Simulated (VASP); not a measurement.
Runs of VASP 6.6.1 on CaO. The structure is that of space group Fm-3m (No. 225), or close to it. The cells are those of the table. 

| cell | gap on the mesh (eV) | pressure (GPa) |
| --- | --- | --- |
| a = 3.346 Å, angles 60.0°, 2 atoms | 3.62 | (b) |
| a = 3.515 Å, angles 60.0°, 2 atoms | 3.64 | (a) |
| a = 3.416 Å, angles 60.0°, 2 atoms | 3.64 | 0.4 |
| a = 3.483 Å, angles 60.0°, 2 atoms | 3.64 | -5.1 |

Alike in all rows: task single point; level PBE; potentials or basis VASP PAW PBE potentials, release 64 (Ca_sv, O); no spin polarisation; k mesh 8 × 8 × 8; smearing gaussian 0.02 eV.

Estimate the missing entries.

(a) -7.2; (b) 8.1.

Caveats: the cell stands under tension (at least some runs); the cell stands under pressure (at least some runs).

A k mesh can miss the band edges.

Cost: 4 timed runs behind this (PBE single point; inputs of 2 atoms) took 7.3 to 28 s of wall time each, on one MPI rank of Intel Xeon (Emerald Rapids) or Intel Xeon 8481C. The hosts were shared, so the times are rough.
